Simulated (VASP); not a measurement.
A run of VASP 6.6.1:

POSCAR

```
Be
1.0
    2.2645998697      0.0000000000      0.0000000000
   -1.1322999349      1.9612010165      0.0000000000
    0.0000000000      0.0000000000      3.5612588026
Be
2
Direct
    0.3333333333      0.6666666667      0.2500000000
    0.6666666667      0.3333333333      0.7500000000
```

Contents of INCAR.step1:

```
PREC     = Accurate       # precision mode
ENCUT    = 520            # plane-wave cutoff, eV
ISMEAR   = -1             # smearing method
SIGMA    = 0.6            # smearing width, eV
LREAL    = False          # projectors in reciprocal space
LASPH    = True           # aspherical terms in the spheres
NELM     = 80             # most SCF steps
NBANDS   = 9              # bands
GGA      = PE             # functional
ALGO     = Normal         # electronic algorithm
EDIFF    = 1E-4           # SCF threshold, eV
LWAVE    = True           # write WAVECAR
LCHARG   = False          # write CHGCAR
```

INCAR.step2

```
PREC     = Accurate       # precision mode
ENCUT    = 520            # plane-wave cutoff, eV
EDIFF    = 1E-6           # SCF threshold, eV
ISMEAR   = -1             # smearing method
SIGMA    = 0.6            # smearing width, eV
LREAL    = False          # projectors in reciprocal space
LASPH    = True           # aspherical terms in the spheres
NELM     = 80             # most SCF steps
ALGO     = Normal         # electronic algorithm
ISIF     = 2              # what is computed and relaxed
LWAVE    = False          # write WAVECAR
LCHARG   = False          # write CHGCAR
METAGGA  = R2SCAN         # meta-GGA
LMIXTAU  = True         
NBANDS   = 9              # bands
ISTART   = 1
```

Contents of KPOINTS:

```
Automatic mesh
0
Gamma
  16 16 9
```

Potentials or basis: VASP PAW PBE potentials, release 64 (Be).

The run is started by

```bash
$ cat potpaw_PBE.64/Be/POTCAR > POTCAR
$ cp INCAR.step1 INCAR
$ mpirun -np 1 vasp_std > vasp.out
$ cp INCAR.step2 INCAR
$ mpirun -np 1 vasp_std > vasp.out
```

Hardware: 1 thread of Intel Xeon 8481C, with other jobs on the host.

How long does it take, and how much memory?

Wall time 46 s on 1 thread of Intel Xeon 8481C (shared host), peak memory 0.14 GiB. Counts: k points 150.
